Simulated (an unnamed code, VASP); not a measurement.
One calculation of TiO2, two programs

The input POSCAR:

```
TiO2
1.0
    0.0000000000      2.3968272579      2.2659604896
    2.3968272579      0.0000000000      2.2659604896
    2.3968272579      2.3968272579      0.0000000000
Ti O
1 2
Direct
    0.0000000000      0.0000000000      0.0000000000
    0.2500000000      0.2500000000      0.2500000000
    0.7500000000      0.7500000000      0.7500000000
```

Contents of INCAR.step1:

```
SYSTEM = TiO2
  PREC = Accurate
  ENCUT = 1480
  ISMEAR = 0
  SIGMA = 0.01
  LREAL = .False.
  LASPH = .True.
  NELM = 120
  NBANDS = 19
  GGA = PE
  ALGO = Normal
  EDIFF = 1E-5
  LWAVE = .True.
  LCHARG = .False.
  GGA_COMPAT = .False.
```

The input INCAR.step2:

```
SYSTEM = TiO2
  PREC = Accurate
  ENCUT = 1480
  EDIFF = 1E-6
  ISMEAR = 0
  SIGMA = 0.01
  LREAL = .False.
  LASPH = .True.
  NELM = 120
  ALGO = Normal
  ISIF = 2
  LWAVE = .False.
  LCHARG = .True.
  METAGGA = R2SCAN
  LMIXTAU = .True.
  LELF = .True.
  LVHAR = .True.
  NBANDS = 19
  ISTART = 1
  GGA_COMPAT = .False.
```

File KPOINTS:

```
regular mesh
0
Gamma
  10 10 10
  0 0 0
```

Input for the unnamed code:

```yaml
crystal:
  lattice:
    - [0.0, 2.3968272579, 2.2659604896]
    - [2.3968272579, 0.0, 2.2659604896]
    - [2.3968272579, 2.3968272579, 0.0]
  atoms:
    - { symbol: Ti, position: [0.0, 0.0, 0.0] }
    - { symbol: O, position: [0.25, 0.25, 0.25] }
    - { symbol: O, position: [0.75, 0.75, 0.75] }
kpoints:
  mp_grid: { grid: [10, 10, 10] }
  band_path:
    path:
      - [0.0, 0.0, 0.0]
      - [0.5, 0.0, 0.5]
      - [0.625, 0.25, 0.625]
      - [0.375, 0.375, 0.75]
      - [0.5, 0.5, 0.5]
      - [0.5, 0.25, 0.75]
    npoints: 1
hamiltonian:
  xc: r2scan
scf:
  occupations: { method: fixed }
  n_extra_bands: 4
output:
  forces: true
  stress: true
  eigenvalues: true
```

Change from the starting cell: uniaxial_z strain -5.5%.

Alike in both runs: task single point; functional r2SCAN; k mesh 10 × 10 × 10; no spin polarisation.

|  | VASP | unnamed code |
| --- | --- | --- |
| version | VASP 6.6.1 | unnamed code |
| potentials or method | VASP PAW PBE potentials, release 64 (Ti_sv, O_h) | plane waves, PAW |
| plane-wave cutoff (eV) | 1480 | 500 |
| occupations | gaussian, width 0.01 eV | fixed |
| valence electrons in the cell | 24 | 24 |

VASP gave:

```
gap on the k mesh at the Fermi level (eV)                     : 0.94
pressure (GPa)                                                : 19.5
traceless stress, the component that is largest in VASP (GPa) : 23.74
```

Question: Which values does the unnamed code return?

Answer: gap on the k mesh at the Fermi level (eV): 0.89; pressure (GPa): 17.9; traceless stress, the component that is largest in VASP (GPa): 23.88.

VASP's potentials were made for PBE, not for r2SCAN.
